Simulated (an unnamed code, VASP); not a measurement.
Si2W: VASP beside the unnamed code

```xyz
3
Lattice="-1.6012 1.6012 3.9079 1.6012 -1.6012 3.9079 1.6012 1.6012 -3.9079" Properties=species:S:1:pos:R:3 pbc="T T T"
Si    0.0000    0.0000    2.6144
Si    0.0000    0.0000    5.2014
W     0.0000    0.0000    0.0000
```

Alike in both runs: task single point; functional PBEsol; k mesh 24 × 24 × 24; occupations gaussian, width 0.15 eV; no spin polarisation.

```csv
,VASP,unnamed code
version,VASP 6.6.1,unnamed code
potentials or method,"VASP PAW PBE potentials, release 64 (Si, W_sv)","scalar-relativistic, plane waves, PAW"
plane-wave cutoff (eV),520,420
valence electrons in the cell,22,22
```

```tsv
	VASP	unnamed code	unnamed code less VASP
gap on the k mesh at the Fermi level (eV)	none	none	-
pressure (GPa)	0.3	0.0	-0.32
```

VASP's potentials were made for PBE, not for PBEsol. A gap of «none» marks a metal or a gap that the smearing closes. With one functional, cell and mesh, what is left measures potentials, basis and numerics.

Spin-orbit coupling is off throughout.

Time and hardware:

- unnamed code: 51 s of wall time on 1 thread of an Arm Neoverse V1, started by `dft run input.yaml --threads 1 --pin off --max-ram 2560MiB --backend cpu --events-out ev --progress --plain --runs-dir out`.

Each run was timed once on a host shared with other jobs, which can slow it. A time includes anything else that the run computed. The unnamed code was a development build. These times show the scale of the cost.
